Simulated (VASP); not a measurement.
# SiGe3 (P1) in VASP: single point with PBEsol

Aim: the single point of SiGe3 with PBEsol.

Program: VASP 6.6.1. These are calculated values, not measurements. Logs are shortened: lines on timing, memory, paths and dates and some standing lists are left out, and cuts for length are marked.

### Step 1. The cell of the first run

The typed cell holds 16 atoms: a = 7.940 Å, b = 7.940 Å, c = 5.594 Å, α = 90.00°, β = 90.00°, γ = 90.00°.

### Step 2. Single point, PBEsol

INCAR reads:

```
SYSTEM = SiGe3
ALGO = Normal
EDIFF = 1E-6
ENCUT = 520
GGA = PS
ISIF = 2
ISMEAR = -1
LASPH = .TRUE.
LCHARG = .TRUE.
LELF = .TRUE.
LREAL = Auto
LVHAR = .TRUE.
LWAVE = .FALSE.
NBANDS = 106
NELM = 80
PREC = Accurate
SIGMA = 0.052
```

KPOINTS reads:

```
k-points
0
G
  2 2 2
  0 0 0
```

POSCAR reads:

```
SiGe3
1.0
    7.9398154072      0.0000000000      0.0000000000
    0.0000000000      7.9398154072      0.0000000000
    0.0000000000      0.0000000000      5.5939547077
Si Ge
4 12
Direct
   -0.0129406031     -0.0146926590     -0.0264474791
    0.0025241141      0.4833713132     -0.0017685163
    0.4859638168     -0.0002585702      0.0179472315
    0.4997176630      0.4946965135     -0.0153074175
    0.0085674536      0.2380056592      0.2587895462
    0.2561915984      0.2489837482      0.5244956660
    0.2523043544     -0.0094740238      0.7538580879
   -0.0047094294      0.7391544638      0.2230241511
    0.2456705729      0.7515500920      0.4811470848
    0.2519124057      0.5125281623      0.7481799941
    0.5055373197      0.2588485871      0.2528295408
    0.7580420566      0.2482502299      0.5220617886
    0.7195507335      0.0037354773      0.7595436899
    0.5039455951      0.7386053326      0.2318152484
    0.7596543107      0.7642651232      0.4972660927
    0.7528977304      0.5198093140      0.7568790277
```

Potentials or basis: VASP PAW PBE potentials, release 64 (Si, Ge_d).

On the command line:

```
$ cat potpaw_PBE.64/Si/POTCAR potpaw_PBE.64/Ge_d/POTCAR > POTCAR
$ mpirun -np 1 vasp_std > vasp.out
```

OUTCAR:

```text
SYSTEM = SiGe3
   EDIFF = 1E-6
   ENCUT = 520
   GGA = PS
   ISIF = 2
   ISMEAR = -1
   LASPH = .TRUE.
   LREAL = Auto
   NELM = 80
   PREC = Accurate

 ion  position               nearest neighbor table
   1  0.987  0.985  0.974-   8 2.40   7 2.44  13 2.44   5 2.57
   2  0.003  0.483  0.998-   8 2.39  16 2.42   5 2.43  10 2.44
   3  0.486  1.000  0.018-  13 2.35   7 2.37  14 2.40  11 2.45
   4  0.500  0.495  0.985-  10 2.38  14 2.38  16 2.39  11 2.40
   5  0.009  0.238  0.259-   2 2.43   6 2.47  12 2.48   1 2.57
   6  0.256  0.249  0.524-   7 2.42  10 2.44   5 2.47  11 2.50
[... 8 lines left out ...]
  15  0.760  0.764  0.497-  13 2.42  16 2.42   8 2.43  14 2.52
  16  0.753  0.520  0.757-   4 2.39   2 2.42  15 2.42  12 2.53

  LATTYP: Found a simple tetragonal cell.
 ALAT       =     7.9398154072
 C/A-ratio  =     0.7045446803

  Lattice vectors:

 A1 = (   7.9398154072,   0.0000000000,   0.0000000000)
 A2 = (   0.0000000000,   7.9398154072,   0.0000000000)
 A3 = (   0.0000000000,   0.0000000000,   5.5939547077)

Analysis of symmetry for initial positions (statically):
=====================================================================
 Subroutine PRICEL returns:
 Original cell was already a primitive cell.

 Routine SETGRP: Setting up the symmetry group for a
 simple tetragonal supercell.

 Subroutine GETGRP returns: Found  1 space group operations
 (whereof  1 operations were pure point group operations)
 out of a pool of 16 trial point group operations.

The static configuration has the point symmetry C_1 .

Analysis of symmetry for dynamics (positions and initial velocities):
=====================================================================
 Subroutine PRICEL returns:
 Original cell was already a primitive cell.

 Routine SETGRP: Setting up the symmetry group for a
 simple tetragonal supercell.

 Subroutine GETGRP returns: Found  1 space group operations
 (whereof  1 operations were pure point group operations)
 out of a pool of 16 trial point group operations.

The dynamic configuration has the point symmetry C_1 .

 Subroutine INISYM returns: Found  1 space group operations
 (whereof  1 operations are pure point group operations),
 and found     1 'primitive' translations

----------------------------------------------------------------------------------------

                                     Primitive cell

  volume of cell :     352.6466

  direct lattice vectors                    reciprocal lattice vectors
     7.939815407  0.000000000  0.000000000     0.125947512  0.000000000  0.000000000
     0.000000000  7.939815407  0.000000000     0.000000000  0.125947512  0.000000000
     0.000000000  0.000000000  5.593954708     0.000000000  0.000000000  0.178764408

  length of vectors
     7.939815407  7.939815407  5.593954708     0.125947512  0.125947512  0.178764408

  position of ions in fractional coordinates (direct lattice)
     0.987059397  0.985307341  0.973552521
     0.002524114  0.483371313  0.998231484
     0.485963817  0.999741430  0.017947232
     0.499717663  0.494696514  0.984692583
     0.008567454  0.238005659  0.258789546
     0.256191598  0.248983748  0.524495666
[... 8 lines left out ...]
     0.759654311  0.764265123  0.497266093
     0.752897730  0.519809314  0.756879028

  ion indices of the primitive-cell ions
   primitive index   ion index
                 1           1
                 2           2
                 3           3
                 4           4
                 5           5
                 6           6
[... 8 lines left out ...]
                15          15
                16          16

----------------------------------------------------------------------------------------

 KPOINTS: k-points

Automatic generation of k-mesh.
 Grid dimensions read from file:
 generate k-points for:    2    2    2

 Generating k-lattice:

  Cartesian coordinates                     Fractional coordinates (reciprocal lattice)
     0.062973756  0.000000000  0.000000000     0.500000000  0.000000000  0.000000000
     0.000000000  0.062973756  0.000000000     0.000000000  0.500000000  0.000000000
     0.000000000  0.000000000  0.089382204     0.000000000  0.000000000  0.500000000

  Length of vectors
     0.062973756  0.062973756  0.089382204

  Shift w.r.t. Gamma in fractional coordinates (k-lattice)
     0.000000000  0.000000000  0.000000000

 Subroutine IBZKPT returns following result:
 ===========================================

 Found      8 irreducible k-points:

 Following reciprocal coordinates:
            Coordinates               Weight
  0.000000  0.000000  0.000000      1.000000
  0.500000  0.000000  0.000000      1.000000
  0.000000  0.500000  0.000000      1.000000
  0.500000  0.500000  0.000000      1.000000
  0.000000  0.000000  0.500000      1.000000
  0.500000  0.000000  0.500000      1.000000
  0.000000  0.500000  0.500000      1.000000
  0.500000  0.500000  0.500000      1.000000
   k-points           NKPTS =      8   k-points in BZ     NKDIM =      8   number of bands    NBANDS=    106
   number of dos      NEDOS =    301   number of ions     NIONS =     16
   total plane-waves  NPLWV = 151200
   dimension x,y,z NGX =    60 NGY =   60 NGZ =   42
   dimension x,y,z NGXF=   120 NGYF=  120 NGZF=   84
   ions per type =               4  12
   NGX,Y,Z   is equivalent  to a cutoff of  12.56, 12.56, 12.48 a.u.
   NGXF,Y,Z  is equivalent  to a cutoff of  25.13, 25.13, 24.96 a.u.
 SYSTEM =  SiGe3
   PREC   = accura    normal or accurate (medium, high low for compatibility)
   ISTART =      0    job   : 0-new  1-cont  2-samecut
   ICHARG =      2    charge: 1-file 2-atom 10-const
   ISPIN  =      1    spin polarized calculation?
   LNONCOLLINEAR =      F non collinear calculations
   LSORBIT =      F    spin-orbit coupling
   LASPH  =      T    aspherical Exc in radial PAW
   ENCUT  =  520.0 eV  38.22 Ry    6.18 a.u.  14.76 14.76 10.40*2*pi/ulx,y,z
   NELM   =     80;   NELMIN=  2; NELMDL= -5     # of ELM steps
   EDIFF  = 0.1E-05   stopping-criterion for ELM
   LREAL  =      T    real-space projection
   EDIFFG = 0.1E-04   stopping-criterion for IOM
   NSW    =      0    number of steps for IOM
[... 5 lines left out ...]
   TEBEG  =    0.0;   TEEND  =   0.0 temperature during run
   PSTRESS=    0.0 pullay stress
   NELECT =     184.0000    total number of electrons
   NUPDOWN=      -1.0000    fix difference up-down
   EMIN   =  10.00;   EMAX   =-10.00  energy-range for DOS
   EFERMI =   0.00;   METHOD = LEGACY
   ISMEAR =    -1;   SIGMA  =   0.05  broadening in eV -4-tet -1-fermi 0-gaus
   EFERMI_NEDOS =   21; number of points for ismear=-14 and -15
   IALGO  =     38    algorithm
   IMIX   =      4    mixing-type and parameters
     AMIX     =   0.40;   BMIX     =  1.00
     AMIX_MAG =   1.60;   BMIX_MAG =  1.00
  volume/ion in A,a.u.               =      22.04       148.74
  Fermi-wavevector in a.u.,A,eV,Ry     =   1.317956  2.490575 23.633422  1.737008
  Thomas-Fermi vector in A             =   2.447960
   LORBIT       =      0    0 simple, 1 ext, 2 COOP (PROOUT), +10 PAW based schemes
   GGA     = PS    functional components
   LHFCALC =     F    Hartree Fock is set to
   AEXX    =    0.0000 exact exchange contribution
   IVDW    =     0    specifies the selected vdW correction
   LEPSILON=     F    determine dielectric tensor
   LRPA    =     F    only Hartree local field effects (RPA)
 non-spin polarized calculation
  energy-cutoff  :      520.00
  volume of cell :      352.65
 maximum number of plane-waves:      9512
 NGX is ok and might be reduce to    60
   NGX = 29   NGY = 29   NGZ = 21

 number of electron     184.0000023 magnetization

 Free energy of the ion-electron system (eV)
  ---------------------------------------------------
  ext. energy  EPLUGINS =         0.00000000
  ---------------------------------------------------
  free energy    TOTEN  =       -80.73274653 eV

  energy without entropy =      -80.70050520  energy(sigma->0) =      -80.71662586

 E-fermi :   5.1824     XC(G=0):  -9.9964

 val. band max:        5.1794583100   @ k =   0.0000   0.0000   0.0000
 cond. band min:       5.2036552822   @ k =   0.0000   0.0000   0.5000
 fundamental gap:      0.0241969722
 Fermi energy:         5.1823898415

 k-point     1 :       0.0000    0.0000    0.0000
  band No.  band energies     occupation
      1     -19.6771      2.00000
      2     -19.6387      2.00000
      3     -19.6293      2.00000
      4     -19.6180      2.00000
      5     -19.6022      2.00000
      6     -19.5989      2.00000
[... 96 lines left out ...]
    103       7.3509      0.00000
    104       7.5650      0.00000

 k-point     2 :       0.5000    0.0000    0.0000
  band No.  band energies     occupation
      1     -19.6771      2.00000
      2     -19.6392      2.00000
      3     -19.6293      2.00000
      4     -19.6205      2.00000
      5     -19.6037      2.00000
      6     -19.5983      2.00000
[... 634 lines left out ...]
 k-point     8 :       0.5000    0.5000    0.5000
  band No.  band energies     occupation
      1     -19.6805      2.00000
      2     -19.6431      2.00000
      3     -19.6384      2.00000
      4     -19.6210      2.00000
      5     -19.6080      2.00000
      6     -19.6002      2.00000
[... 96 lines left out ...]
    103       9.4853      0.00000
    104       9.5691      0.00000
 [bands above 104 left out]

------------------------ aborting loop because EDIFF is reached ----------------------------------------

  FORCE on cell =-STRESS in cart. coord.  units (eV):
  Direction    XX          YY          ZZ          XY          YZ          ZX
  --------------------------------------------------------------------------------------
  -------------------------------------------------------------------------------------
  Total        0.3244113      1.9223915     -2.6253946     -0.1520431     -1.6095264     -0.6892811
  in kB        1.4738960      8.7339892    -11.9279390     -0.6907766     -7.3125516     -3.1316068
  external PRESSURE =      -0.5733513 kB  Pullay stress =       0.0000000 kB

 VOLUME and BASIS-vectors are now :
 -----------------------------------------------------------------------------
  energy-cutoff  :      520.00
  volume of cell :      352.65
      direct lattice vectors                 reciprocal lattice vectors
     7.939815407  0.000000000  0.000000000     0.125947512  0.000000000  0.000000000
     0.000000000  7.939815407  0.000000000     0.000000000  0.125947512  0.000000000
     0.000000000  0.000000000  5.593954708     0.000000000  0.000000000  0.178764408

 POSITION                                       TOTAL-FORCE (eV/Angst)
 -----------------------------------------------------------------------------------
      7.83707      7.82316      5.44601         0.168377      0.635027      0.655685
      0.02004      3.83788      5.58406        -0.036468      0.130662      0.131615
      3.85846      7.93776      0.10040        -0.007929     -0.031454      0.268471
      3.96767      3.92780      5.50833         0.187077      0.150501      0.192912
      0.06802      1.88972      1.44766        -0.187437     -0.551698     -0.508339
      2.03411      1.97689      2.93400         0.166570      0.162997     -0.761194
[... 8 lines left out ...]
      6.03152      6.06812      2.78168        -0.690513     -0.354384     -0.445933
      5.97787      4.12719      4.23395         0.159297     -0.931613     -0.085537
 -----------------------------------------------------------------------------------
    total drift:                                0.003827     -0.001826     -0.002158

  FREE ENERGIE OF THE ION-ELECTRON SYSTEM (eV)
  ---------------------------------------------------
  free  energy   TOTEN  =       -80.7327465306 eV

  energy  without entropy=      -80.7005051989  energy(sigma->0) =      -80.71662586
```

Wall time 6.2 min (1 thread of Intel Xeon Platinum 8488C (Sapphire Rapids), shared host); peak memory 0.46 GiB.

What came out:

```
Free energy            : -80.7327 eV
Pressure               : -0.1 GPa
Largest force          : 1.341 eV/Å
Band gap on the k mesh : 0.02 eV (least direct gap 0.22 eV)
```

Forces in eV/Å, atoms in the order of the input:
```
Si   0.168  0.635  0.656
Si  -0.036  0.131  0.132
Si  -0.008 -0.031  0.268
Si   0.187  0.151  0.193
Ge  -0.187 -0.552 -0.508
Ge   0.167  0.163 -0.761
Ge  -0.659  0.171  0.108
Ge   0.282  0.268  0.200
Ge   0.353  0.034 -0.321
Ge  -0.472 -0.444  0.292
Ge  -0.031 -0.454  0.220
Ge  -0.181  1.042 -0.824
Ge   0.888 -0.155  0.230
Ge   0.061  0.328  0.648
Ge  -0.691 -0.354 -0.446
Ge   0.159 -0.932 -0.086
```

Caveat: the k points lie up to 0.56 Å⁻¹ apart; the atoms stand as in a frame of molecular dynamics; the PAW data sets were made with another functional, which shifts forces and pressure a little. A k mesh can miss the band edges.
